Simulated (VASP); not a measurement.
A run of VASP 6.6.1 is set up as follows.

The input INCAR:

```
PREC = Accurate
ENCUT = 600
EDIFF = 1E-6
ISMEAR = 0
SIGMA = 0.02
LREAL = False
LASPH = True
NELM = 200
ALGO = Normal
ISIF = 2
LWAVE = False
LCHARG = False
GGA = PE
NBANDS = 28
GGA_COMPAT = False
LMAXMIX = 6
```

File KPOINTS:

```
regular mesh
0
Gamma
  9 9 4
```

File POSCAR:

```
La2O3
1.0
    3.9405910754      0.0000000000      0.0000000000
   -1.9702955377      3.4126519772      0.0000000000
    0.0000000000      0.0000000000      6.1876267384
La O
2 3
Direct
    0.3333333333      0.6666666667      0.2473650808
    0.6666666667      0.3333333333      0.7526349192
    0.0000000000      0.0000000000      0.0000000000
    0.3333333333      0.6666666667      0.6453149800
    0.6666666667      0.3333333333      0.3546850200
```

Potentials or basis: VASP PAW PBE potentials, release 64 (La, O).

Run with:

```sh
$ cat potpaw_PBE.64/La/POTCAR potpaw_PBE.64/O/POTCAR > POTCAR
$ mpirun -np 1 vasp_std > vasp.out
```

Question: What does it give for the pressure?

Answer: -0.4 GPa.

Question: What does it give for the largest force?

Answer: 0.016 eV/Å.

Question: Predict the band gap on the k mesh.

Answer: 3.88 eV (least direct gap 3.98 eV).

Stress tensor (GPa, compression positive):
```
-0.44  0.00  0.00
 0.00 -0.44  0.00
 0.00  0.00 -0.37
```

Caveat: spin-orbit coupling is left out, which moves the levels of the heavy elements. A k mesh can miss the band edges.

Run time: the PBE single point behind this (5 atoms in its input) took 2.3 min of wall time on one MPI rank of Intel Xeon (Emerald Rapids). The host was shared with other jobs.
